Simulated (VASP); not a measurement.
# CoO (Fm-3m) in VASP: notebook, part 2 of 2

VASP 6.6.1.

### 3 Single point, PBE (volume scaled by 0.980)

File INCAR:

```
SYSTEM = CoO
ALGO = Normal
EDIFF = 1E-7
ENCUT = 520
GGA = PE
ISIF = 2
ISMEAR = 0
LASPH = .TRUE.
LCHARG = .TRUE.
LELF = .TRUE.
LREAL = .FALSE.
LVHAR = .TRUE.
LWAVE = .FALSE.
NBANDS = 14
NELM = 100
PREC = Accurate
SIGMA = 0.05
```

File KPOINTS:

```
k-points
0
G
  14 14 14
  0 0 0
```

File POSCAR:

```
CoO
1.0
    0.0000000000      2.0371302701      2.0371302701
    2.0371302701      0.0000000000      2.0371302701
    2.0371302701      2.0371302701      0.0000000000
Co O
1 1
Direct
    0.0000000000      0.0000000000      0.0000000000
    0.5000000000      0.5000000000      0.5000000000
```

Potentials or basis: VASP PAW PBE potentials, release 64 (Co, O).

Started as:

```console
$ cat potpaw_PBE.64/Co/POTCAR potpaw_PBE.64/O/POTCAR > POTCAR
$ mpirun -np 1 vasp_std > vasp.out
```

OUTCAR:

```text
SYSTEM = CoO
   EDIFF = 1E-7
   ENCUT = 520
   GGA = PE
   ISIF = 2
   ISMEAR = 0
   LASPH = .TRUE.
   LREAL = .FALSE.
   NELM = 100
   PREC = Accurate

 ion  position               nearest neighbor table
   1  0.000  0.000  0.000-   2 2.04   2 2.04   2 2.04   2 2.04   2 2.04   2 2.04
   2  0.500  0.500  0.500-   1 2.04   1 2.04   1 2.04   1 2.04   1 2.04   1 2.04

  LATTYP: Found a face centered cubic cell.
 ALAT       =     4.0742605402

  Lattice vectors:

 A1 = (   0.0000000000,   2.0371302701,   2.0371302701)
 A2 = (   2.0371302701,   0.0000000000,   2.0371302701)
 A3 = (   2.0371302701,   2.0371302701,   0.0000000000)

Analysis of symmetry for initial positions (statically):
=====================================================================
 Subroutine PRICEL returns:
 Original cell was already a primitive cell.

 Routine SETGRP: Setting up the symmetry group for a
 face centered cubic supercell.

 Subroutine GETGRP returns: Found 48 space group operations
[... 9 lines left out ...]

 Routine SETGRP: Setting up the symmetry group for a
 face centered cubic supercell.

 Subroutine GETGRP returns: Found 48 space group operations
[... 11 lines left out ...]
                                     Primitive cell
[... 154 lines left out ...]
      6       7.9892      2.00000
      7       7.9892      2.00000
      8       8.4711      2.00000
      9       8.4711      2.00000
     10      11.8051      0.00000
     11      27.1862      0.00000
     12      29.4841      0.00000
     13      29.4841      0.00000
     14      29.4841      0.00000
[... 377 lines left out ...]
      1     -11.0570      2.00000
      2       2.5584      2.00000
      3       4.3254      2.00000
      4       4.5914      2.00000
      5       7.8780      2.00000
      6       8.8279      2.00000
      7       9.0620      2.00000
      8       9.5568      2.00000
      9      10.3586      0.00000
     10      15.2337      0.00000
     11      22.8645      0.00000
     12      25.2665      0.00000
     13      26.9235      0.00000
     14      29.3719      0.00000

 [... further k-points ...]

------------------------ aborting loop because EDIFF is reached ----------------------------------------

  FORCE on cell =-STRESS in cart. coord.  units (eV):
  Direction    XX          YY          ZZ          XY          YZ          ZX
  --------------------------------------------------------------------------------------
  -------------------------------------------------------------------------------------
  Total        0.5143455      0.5143455      0.5143455      0.0000000     -0.0000000      0.0000000
  in kB       48.7392863     48.7392863     48.7392863      0.0000000     -0.0000000      0.0000000
  external PRESSURE =      48.7392863 kB  Pullay stress =       0.0000000 kB

 VOLUME and BASIS-vectors are now :
 -----------------------------------------------------------------------------
  energy-cutoff  :      520.00
  volume of cell :       16.91
      direct lattice vectors                 reciprocal lattice vectors
     0.000000000  2.037130270  2.037130270    -0.245443312  0.245443312  0.245443312
     2.037130270  0.000000000  2.037130270     0.245443312 -0.245443312  0.245443312
     2.037130270  2.037130270  0.000000000     0.245443312  0.245443312 -0.245443312

 POSITION                                       TOTAL-FORCE (eV/Angst)
 -----------------------------------------------------------------------------------
      0.00000      0.00000      0.00000         0.000000      0.000000      0.000000
      2.03713      2.03713      2.03713        -0.000000     -0.000000     -0.000000
 -----------------------------------------------------------------------------------
    total drift:                                0.000000     -0.000000     -0.000000

  FREE ENERGIE OF THE ION-ELECTRON SYSTEM (eV)
  ---------------------------------------------------
  free  energy   TOTEN  =       -12.7124944393 eV

  energy  without entropy=      -12.7100656787  energy(sigma->0) =      -12.71128006
```

OSZICAR:

```text
N       E                     dE             d eps       ncg     rms          rms(c)
DAV:   1     0.770644366513E+02    0.77064E+02   -0.70795E+03  2992   0.127E+03
DAV:   2    -0.105483205824E+02   -0.87613E+02   -0.77522E+02  3290   0.261E+02
DAV:   3    -0.146501810515E+02   -0.41019E+01   -0.39963E+01  3194   0.633E+01
DAV:   4    -0.146982145940E+02   -0.48034E-01   -0.47980E-01  3382   0.650E+00
DAV:   5    -0.146995811628E+02   -0.13666E-02   -0.13665E-02  3394   0.114E+00    0.140E+01
DAV:   6    -0.138583176742E+02    0.84126E+00   -0.12630E+01  2996   0.633E+01    0.126E+01
DAV:   7    -0.127502156549E+02    0.11081E+01   -0.58786E+00  2942   0.496E+01    0.563E+00
DAV:   8    -0.127140037821E+02    0.36212E-01   -0.34111E-01  3288   0.981E+00    0.151E+00
DAV:   9    -0.127131244595E+02    0.87932E-03   -0.24018E-02  3634   0.217E+00    0.207E-01
DAV:  10    -0.127125774719E+02    0.54699E-03   -0.40975E-03  3392   0.128E+00    0.992E-02
DAV:  11    -0.127124933530E+02    0.84119E-04   -0.48007E-04  4194   0.365E-01    0.123E-02
DAV:  12    -0.127124953608E+02   -0.20079E-05   -0.23449E-05  3420   0.666E-02    0.104E-02
DAV:  13    -0.127124945007E+02    0.86011E-06   -0.39796E-06  4138   0.373E-02    0.111E-03
DAV:  14    -0.127124944393E+02    0.61394E-07   -0.20422E-07  3048   0.469E-03
   1 F= -.12712494E+02 E0= -.12711280E+02  d E =-.242876E-02
```

stdout:

```text
POSCAR found type information on POSCAR CoO
 POSCAR found :  2 types and       2 ions
 scaLAPACK will be used
 LDA part: xc-table for (Slater+PW92), standard interpolation
 POSCAR, INCAR and KPOINTS ok, starting setup
 FFT: planning ... GRIDC
 FFT: planning ... GRID_SOFT
 FFT: planning ... GRID
 WAVECAR not read
 entering main loop
```

Wall time 14 s (1 thread of Intel Xeon Platinum 8488C (Sapphire Rapids), shared host); peak memory 0.15 GiB.

Results:

```yaml
Free_energy: -12.7125 eV
Pressure: 4.9 GPa
```

Caveat: the cell differs from its parent crystal (volume scaled by 0.980); an odd number of electrons without spin polarisation forces a metal; a magnetic or distorted state may lie lower; the run has no spin polarisation; semilocal functionals often make such compounds metallic where correlation or magnetic order opens a gap, which also shifts bond lengths.

### 4 Single point, PBE

This run uses another cell than the first one, of 8.72 Å³/atom, 1.052 times its volume.

File INCAR:

```
PREC     = Accurate       # precision mode
ENCUT    = 520            # plane-wave cutoff, eV
EDIFF    = 1E-7           # SCF threshold, eV
ISMEAR   = 0              # smearing method
SIGMA    = 0.05           # smearing width, eV
LREAL    = False          # projectors in reciprocal space
LASPH    = True           # aspherical terms in the spheres
NELM     = 80             # most SCF steps
ALGO     = Normal         # electronic algorithm
ISIF     = 2              # what is computed and relaxed
LWAVE    = False          # write WAVECAR
LCHARG   = False          # write CHGCAR
GGA      = PE             # functional
NBANDS   = 14             # bands
```

File KPOINTS:

```
Automatic mesh
0
Gamma
  14 14 14
```

File POSCAR:

```
CoO
1.0
    0.0000000000      2.0579406233      2.0579406233
    2.0579406233      0.0000000000      2.0579406233
    2.0579406233      2.0579406233      0.0000000000
Co O
1 1
Direct
    0.0000000000      0.0000000000      0.0000000000
    0.5000000000      0.5000000000      0.5000000000
```

Started as:

```console
$ cat potpaw_PBE.64/Co/POTCAR potpaw_PBE.64/O/POTCAR > POTCAR
$ mpirun -np 1 vasp_std > vasp.out
```

It took 15 s on 1 thread of Intel Xeon Platinum 8488C (Sapphire Rapids), shared host; peak memory 0.15 GiB.

Results (log left out):

```
Free energy : -12.7173 eV
Pressure    : -2.2 GPa
```

Levels at points of the mesh, in eV from the Fermi level:
| k point | band 6 | band 7 | band 8 | band 9 | band 10 | band 11 |
| --- | --- | --- | --- | --- | --- | --- |
| (0.00, 0.00, 0.00) | -1.69 | -1.69 | -1.24 | -1.24 | 1.84 | 17.32 |
| (0.50, 0.00, 0.00) | -0.62 | -0.28 | 1.77 | 1.77 | 5.54 | 10.58 |
| (0.50, 0.50, 0.00) | -0.73 | -0.28 | -0.28 | -0.09 | 7.20 | 10.53 |

Caveat: an odd number of electrons without spin polarisation forces a metal; a magnetic or distorted state may lie lower; the run has no spin polarisation; semilocal functionals often make such compounds metallic where correlation or magnetic order opens a gap, which also shifts bond lengths. With open d or f shells a metallic result of PBE can be an artefact of self-interaction; +U or a hybrid may open a gap.

### 5 Single point, PBE (volume scaled by 1.020)

File INCAR:

```
SYSTEM = CoO
PREC = Accurate
ENCUT = 520
EDIFF = 1E-6
ISMEAR = 0
SIGMA = 0.05
LREAL = .FALSE.
LASPH = .TRUE.
NELM = 80
ALGO = Normal
ISIF = 2
LWAVE = .FALSE.
LCHARG = .TRUE.
GGA = PE
LELF = .TRUE.
LVHAR = .TRUE.
NBANDS = 14
```

File KPOINTS:

```
regular mesh
0
G
  14 14 14
  0 0 0
```

File POSCAR:

```
CoO
1.0
    0.0000000000      2.0644775639      2.0644775639
    2.0644775639      0.0000000000      2.0644775639
    2.0644775639      2.0644775639      0.0000000000
Co O
1 1
Direct
    0.0000000000      0.0000000000      0.0000000000
    0.5000000000      0.5000000000      0.5000000000
```

Started as:

```console
$ cat potpaw_PBE.64/Co/POTCAR potpaw_PBE.64/O/POTCAR > POTCAR
$ mpirun -np 1 vasp_std > vasp.out
```

Wall time 15 s (1 thread of Intel Xeon Platinum 8488C (Sapphire Rapids), shared host); peak memory 0.15 GiB.

Results (log left out):

| Property | Result |
| --- | --- |
| Free energy | -12.7141 eV |
| Pressure | -4.1 GPa |

Levels at points of the mesh, in eV from the Fermi level:
```csv
k point,band 4,band 5,band 6,band 7,band 8,band 9,band 10,band 11,band 12,band 13
"(0.00, 0.00, 0.00)",-3.75,-1.66,-1.66,-1.66,-1.21,-1.21,1.79,17.30,19.38,19.38
"(0.50, 0.00, 0.00)",-6.04,-0.61,-0.61,-0.28,1.75,1.75,5.52,10.49,14.52,14.52
"(0.50, 0.50, 0.00)",-5.01,-2.91,-0.72,-0.27,-0.27,-0.09,7.14,10.47,12.79,17.18
```

Caveat: the cell differs from its parent crystal (volume scaled by 1.020); an odd number of electrons without spin polarisation forces a metal; a magnetic or distorted state may lie lower; the run has no spin polarisation; semilocal functionals often make such compounds metallic where correlation or magnetic order opens a gap, which also shifts bond lengths.

### 6 Overview

```tsv
cell	gap on the mesh (eV)	pressure (GPa)
a = 2.861 Å, angles 60.0°, 2 atoms	none	10.3
a = 2.881 Å, angles 60.0°, 2 atoms	none	4.9
a = 2.910 Å, angles 60.0°, 2 atoms	none	-2.2
a = 2.920 Å, angles 60.0°, 2 atoms	none	-4.1
```

Alike in all rows: task single point; level PBE; potentials or basis VASP PAW PBE potentials, release 64 (Co, O); no spin polarisation; k mesh 14 × 14 × 14; cutoff (eV) 520; smearing gaussian 0.05 eV.

Caveats: an odd number of electrons without spin polarisation forces a metal; a magnetic or distorted state may lie lower; the run has no spin polarisation; semilocal functionals often make such compounds metallic where correlation or magnetic order opens a gap, which also shifts bond lengths.

Total energies depend on the potentials used, so only differences within one code and one set of settings carry meaning.
